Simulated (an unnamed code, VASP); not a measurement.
Lu in VASP and in the unnamed code

```
Lu
1.0
    -1.99955    1.99955    1.99955
     1.99955   -1.99955    1.99955
     1.99955    1.99955   -1.99955
Lu
1
Direct
  0.00000 0.00000 0.00000
```

Alike in both runs: task single point; functional r2SCAN; k mesh 13 × 13 × 13; occupations fermi-dirac, width 0.1 eV; no spin polarisation.

```csv
,VASP,unnamed code
version,VASP 6.6.1,unnamed code
potentials or method,"VASP PAW PBE potentials, release 64 (Lu)","plane waves (500 eV) with PAW, scalar-relativistic"
plane-wave cutoff (eV),520,500
valence electrons in the cell,25,25
```

|  | VASP | unnamed code | unnamed code less VASP |
| --- | --- | --- | --- |
| pressure (GPa) | -2.8 | -3.0 | -0.23 |

VASP's potentials were made for PBE, not for r2SCAN.

Neither program's run includes spin-orbit coupling.

Cost of the runs:

- unnamed code: 11 s of wall time on 1 thread of an Intel Xeon Platinum 8259CL (Skylake/Cascade Lake), started by `dft run input.yaml --threads 1 --pin off --max-ram 3584MiB --backend cpu --events-out ev --progress --plain --runs-dir out`.

Each time is that of a single run on a shared host, so it is rough. A time includes anything else that the run computed. The unnamed code was a development build. These times show the scale of the cost.
